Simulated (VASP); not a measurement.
# GaSiGeP in VASP: notebook, part 2 of 2

VASP 6.6.1.

### 4 Single point, PBE+D3(BJ)

Contents of INCAR:

```
SYSTEM = GaSiGeP
ALGO = Normal ; DIPOL = 0.5 0.5 0.376
EDIFF = 1E-6 ; ENCUT = 410
GGA = PE ; GGA_COMPAT = .False.
IDIPOL = 3 ; ISIF = 2
ISMEAR = 0 ; IVDW = 12
LASPH = .True. ; LCHARG = .True.
LDIPOL = .True. ; LELF = .True.
LREAL = .False. ; LVACPOTAV = .True.
LVHAR = .True. ; LWAVE = .False.
NBANDS = 26 ; NELM = 120
NELMDL = -8 ; PREC = Accurate
SIGMA = 0.1
```

Contents of KPOINTS:

```
k-points
0
Gamma
  9 9 1
  0 0 0
```

Contents of POSCAR:

```
GaSiGeP
1.0
    3.9009298307      0.0000000000      0.0000000000
   -1.9504649153      3.3783043318      0.0000000000
    0.0000000000      0.0000000000     18.4848148532
Ga P Si Ge
1 1 1 1
Direct
    0.3333333333      0.6666666667      0.2649096283
    0.6666666667      0.3333333333      0.2434430659
    0.0000000000      1.0000000000      0.5141958374
    0.3333333333      0.6666666667      0.4823854338
```

Potentials or basis: VASP PAW PBE potentials, release 64 (Ga_d, P, Si, Ge_d).

The run is started by

```console
cat potpaw_PBE.64/Ga_d/POTCAR potpaw_PBE.64/P/POTCAR potpaw_PBE.64/Si/POTCAR potpaw_PBE.64/Ge_d/POTCAR > POTCAR
mpirun -np 1 vasp_std > vasp.out
```

OUTCAR:

```text
SYSTEM = GaSiGeP
   EDIFF = 1E-6
   ENCUT = 410
   GGA = PE
   ISIF = 2
   ISMEAR = 0
   IVDW = 12
   LASPH = .True.
   LREAL = .False.
   NELM = 120
   NELMDL = -8
   PREC = Accurate
 IVDW          = 12

 ion  position               nearest neighbor table
   1  0.333  0.667  0.265-   2 2.29   2 2.29   2 2.29
   2  0.667  0.333  0.243-   1 2.29   1 2.29   1 2.29
   3  0.000  0.000  0.514-   4 2.33   4 2.33   4 2.33
   4  0.333  0.667  0.482-   3 2.33   3 2.33   3 2.33

  LATTYP: Found a hexagonal cell.
 ALAT       =     3.9009298307
 C/A-ratio  =     4.7385663561

  Lattice vectors:

 A1 = (   3.9009298307,   0.0000000000,   0.0000000000)
 A2 = (  -1.9504649153,   3.3783043318,   0.0000000000)
 A3 = (   0.0000000000,   0.0000000000,  18.4848148532)

Analysis of symmetry for initial positions (statically):
=====================================================================
 Subroutine PRICEL returns:
 Original cell was already a primitive cell.

 Routine SETGRP: Setting up the symmetry group for a
 hexagonal supercell.

 Subroutine GETGRP returns: Found  6 space group operations
 (whereof  6 operations were pure point group operations)
 out of a pool of 24 trial point group operations.

The static configuration has the point symmetry C_3v.

Analysis of symmetry for dynamics (positions and initial velocities):
=====================================================================
 Subroutine PRICEL returns:
 Original cell was already a primitive cell.

 Routine SETGRP: Setting up the symmetry group for a
 hexagonal supercell.

 Subroutine GETGRP returns: Found  6 space group operations
 (whereof  6 operations were pure point group operations)
 out of a pool of 24 trial point group operations.
[... 110 lines left out ...]
   IMIX   =      4    mixing-type and parameters
     AMIX     =   0.40;   BMIX     =  1.00
     AMIX_MAG =   1.60;   BMIX_MAG =  1.00
  volume/ion in A,a.u.               =      60.90       410.98
  Fermi-wavevector in a.u.,A,eV,Ry     =   0.865529  1.635613 10.192676  0.749141
  Thomas-Fermi vector in A             =   1.983786
   LORBIT       =      0    0 simple, 1 ext, 2 COOP (PROOUT), +10 PAW based schemes
   GGA     = PE    functional components
   LHFCALC =     F    Hartree Fock is set to
   AEXX    =    0.0000 exact exchange contribution
   IVDW    =    12    specifies the selected vdW correction
   LEPSILON=     F    determine dielectric tensor
   LRPA    =     F    only Hartree local field effects (RPA)
 non-spin polarized calculation
 Gauss-broadening in eV      SIGMA  =   0.10
  energy-cutoff  :      410.00
  volume of cell :      243.60
 maximum number of plane-waves:      4639
 NGX is ok and might be reduce to    28
   NGX = 13   NGY = 13   NGZ = 61

 dipolmoment           0.000000      0.000000      0.000036 electrons x Angstroem

 number of electron      35.9999999 magnetization

 dipolmoment           0.000000      0.000000     -0.057147 electrons x Angstroem

 Free energy of the ion-electron system (eV)
  ---------------------------------------------------
  ext. energy  EPLUGINS =         0.00000000
  ---------------------------------------------------
  free energy    TOTEN  =       -17.07247527 eV

  energy without entropy =      -17.07095607  energy(sigma->0) =      -17.07171567

 E-fermi :  -1.6271     XC(G=0):  -4.3245

 val. band max:       -1.7049694616   @ k =   0.3333   0.3333   0.0000
 cond. band min:      -1.5492129078   @ k =   0.3333   0.3333   0.0000
 fundamental gap:      0.1557565538
 Fermi energy:        -1.6270906351

 k-point     1 :       0.0000    0.0000    0.0000
  band No.  band energies     occupation
      1     -25.9099      2.00000
      2     -25.8791      2.00000
      3     -25.8791      2.00000
      4     -25.8378      2.00000
      5     -25.8377      2.00000
      6     -16.4414      2.00000
[... 337 lines left out ...]
     25       5.0732      0.00000
     26       5.2895      0.00000

------------------------ aborting loop because EDIFF is reached ----------------------------------------

 Edisp (eV)   -0.76630

 E8    (eV) :    -0.3365

  FORCE on cell =-STRESS in cart. coord.  units (eV):
  Direction    XX          YY          ZZ          XY          YZ          ZX
  --------------------------------------------------------------------------------------
  -------------------------------------------------------------------------------------
  Total      -0.25028    -0.25028    -0.95543    -0.00000     0.00000    -0.00000
  in kB      -1.64612    -1.64612    -6.28390    -0.00000     0.00000    -0.00000
  external pressure =       -3.19 kB  Pullay stress =        0.00 kB

 VOLUME and BASIS-vectors are now :
 -----------------------------------------------------------------------------
  energy-cutoff  :      410.00
  volume of cell :      243.60
      direct lattice vectors                 reciprocal lattice vectors
     3.900929831  0.000000000  0.000000000     0.256349138  0.148003244  0.000000000
    -1.950464915  3.378304332  0.000000000     0.000000000  0.296006488  0.000000000
     0.000000000  0.000000000 18.484814853     0.000000000  0.000000000  0.054098459

 POSITION                                       TOTAL-FORCE (eV/Angst)
 -----------------------------------------------------------------------------------
     -0.00000      2.25220      4.89681        -0.000000      0.000000      0.151971
      1.95046      1.12610      4.50000        -0.000000     -0.000000      0.048750
      0.00000      0.00000      9.50481        -0.000000     -0.000000     -0.011967
     -0.00000      2.25220      8.91681         0.000000     -0.000000     -0.188753
 -----------------------------------------------------------------------------------
    total drift:                               -0.000000     -0.000001     -0.000799

  FREE ENERGIE OF THE ION-ELECTRON SYSTEM (eV)
  ---------------------------------------------------
  free  energy   TOTEN  =       -17.8387735250 eV

  energy  without entropy=      -17.8372543242  energy(sigma->0) =      -17.83801392

 vacuum level on the upper side and lower side of the slab         3.019         3.803
```

It took 97 s on 1 thread of Intel Xeon 8481C, shared host; peak memory 0.34 GiB.

What came out:

```yaml
Free_energy: -17.8388 eV
Largest_force: 0.189 eV/Å
Band_gap_on_the_k_mesh: 0.16 eV
Dispersion_energy_per_atom: -0.192 eV
```

Forces on the atoms (eV/Å):
```
Ga   0.000  0.000  0.152
P    0.000  0.000  0.049
Si   0.000  0.000 -0.012
Ge   0.000  0.000 -0.189
```

Levels at points of the mesh, in eV from the valence-band top:
```tsv
k point	band 14	band 15	band 16	band 17	band 18	band 19	band 20	band 21	band 22	band 23
(0.00, 0.00, 0.00)	-2.32	-0.67	-0.67	-0.61	-0.61	1.40	1.58	2.62	3.73	3.73
```

Caveat: semilocal functionals underestimate gaps, and a narrow one can read as zero.

### 5 Single point, PBE+D3(BJ)

Contents of INCAR:

```
SYSTEM = GaSiGeP
ALGO = Normal
DIPOL = 0.5 0.5 0.395
EDIFF = 1E-6
ENCUT = 410
GGA = PE
GGA_COMPAT = .FALSE.
IDIPOL = 3
ISIF = 2
ISMEAR = 0
IVDW = 12
LASPH = .TRUE.
LCHARG = .FALSE.
LDIPOL = .TRUE.
LREAL = .FALSE.
LWAVE = .FALSE.
NBANDS = 26
NELM = 120
NELMDL = -8
PREC = Accurate
SIGMA = 0.1
```

Contents of KPOINTS:

```
k-points
0
G
  9 9 1
  0 0 0
```

POSCAR: that of step 4 with these lines changed.

```diff
@@ -10,3 +10,3 @@
     0.6666666667      0.3333333333      0.2434430659
-    0.0000000000      1.0000000000      0.5141958374
-    0.3333333333      0.6666666667      0.4823854338
+    0.0000000000      1.0000000000      0.5509827896
+    0.3333333333      0.6666666667      0.5191723860
```

The run is started by

```console
cat potpaw_PBE.64/Ga_d/POTCAR potpaw_PBE.64/P/POTCAR potpaw_PBE.64/Si/POTCAR potpaw_PBE.64/Ge_d/POTCAR > POTCAR
mpirun -np 1 vasp_std > vasp.out
```

Wall time 57 s (1 thread of Intel Xeon 8481C, shared host); peak memory 0.35 GiB.

It converged, with:

```
Free energy                : -17.7413 eV
Largest force              : 0.094 eV/Å
Band gap on the k mesh     : 0.04 eV
Dispersion energy per atom : -0.176 eV
```

Forces on the atoms (eV/Å):
```
Ga   0.000  0.000  0.049
P    0.000  0.000  0.049
Si   0.000  0.000 -0.003
Ge   0.000  0.000 -0.094
```

Levels at points of the mesh, in eV from the valence-band top:
| k point | band 16 | band 17 | band 18 | band 19 | band 20 | band 21 |
| --- | --- | --- | --- | --- | --- | --- |
| (0.00, 0.00, 0.00) | -0.85 | -0.73 | -0.73 | 1.24 | 1.45 | 2.41 |

Caveat: semilocal functionals underestimate gaps, and a narrow one can read as zero.

### 6 Single point, PBE+D3(BJ)

Contents of INCAR:

```
PREC = Accurate
ENCUT = 410
EDIFF = 1E-6
ISMEAR = 0
SIGMA = 0.1
LREAL = F
LASPH = T
NELM = 120
ALGO = Normal
ISIF = 2
LWAVE = F
LCHARG = F
LDIPOL = T
IDIPOL = 3
DIPOL = 0.5 0.5 0.362
GGA = PE
IVDW = 12
NBANDS = 26
GGA_COMPAT = F
NELMDL = -8
```

Contents of KPOINTS:

```
Automatic mesh
0
Gamma
  9 9 1
```

POSCAR: that of step 5 with these lines changed.

```diff
@@ -10,3 +10,3 @@
     0.6666666667      0.3333333333      0.2434430659
-    0.0000000000      1.0000000000      0.5509827896
-    0.3333333333      0.6666666667      0.5191723860
+    0.0000000000      1.0000000000      0.4860646387
+    0.3333333333      0.6666666667      0.4542542351
```

Potentials or basis: VASP PAW PBE potentials, release 64 (Ga_d, P, Si, Ge_d).

The run is started by

```console
cat potpaw_PBE.64/Ga_d/POTCAR potpaw_PBE.64/P/POTCAR potpaw_PBE.64/Si/POTCAR potpaw_PBE.64/Ge_d/POTCAR > POTCAR
mpirun -np 1 vasp_std > vasp.out
```

It took 86 s on 1 thread of Intel Xeon 8481C, shared host; peak memory 0.34 GiB.

Results (log left out):

| Quantity | Value |
| --- | --- |
| Free energy | -17.9699 eV |
| Largest force | 0.316 eV/Å |
| Band gap on the k mesh | 0.37 eV |
| Dispersion energy per atom | -0.208 eV |

Forces in eV/Å, atoms in the order of the input:
```
Ga   0.000  0.000  0.302
P    0.000  0.000 -0.009
Si   0.000  0.000  0.022
Ge   0.000  0.000 -0.316
```

Levels at points of the mesh, in eV from the valence-band top:
```tsv
k point	band 16	band 17	band 18	band 19	band 20	band 21
(0.00, 0.00, 0.00)	-0.43	-0.35	-0.35	1.65	1.82	2.99
```

Caveat: semilocal functionals underestimate gaps, and a narrow one can read as zero.

### 7 The runs side by side

```csv
cell,gap on the mesh (eV),largest force (eV/Å)
"as given, atomic positions A",0.03,0.09
"as given, atomic positions B",0.09,0.14
"as given, atomic positions C",0.16,0.19
"as given, atomic positions D",0.04,0.09
"as given, atomic positions E",0.37,0.32
```

Alike in all rows: task single point; level PBE+D3(BJ); potentials or basis VASP PAW PBE potentials, release 64 (Ga_d, P, Si, Ge_d); no spin polarisation; k mesh 9 × 9 × 1; cutoff (eV) 410; smearing gaussian 0.1 eV.

Caveats: semilocal functionals underestimate gaps, and a narrow one can read as zero.

Total energies depend on the potentials used, so only differences within one code and one set of settings carry meaning.
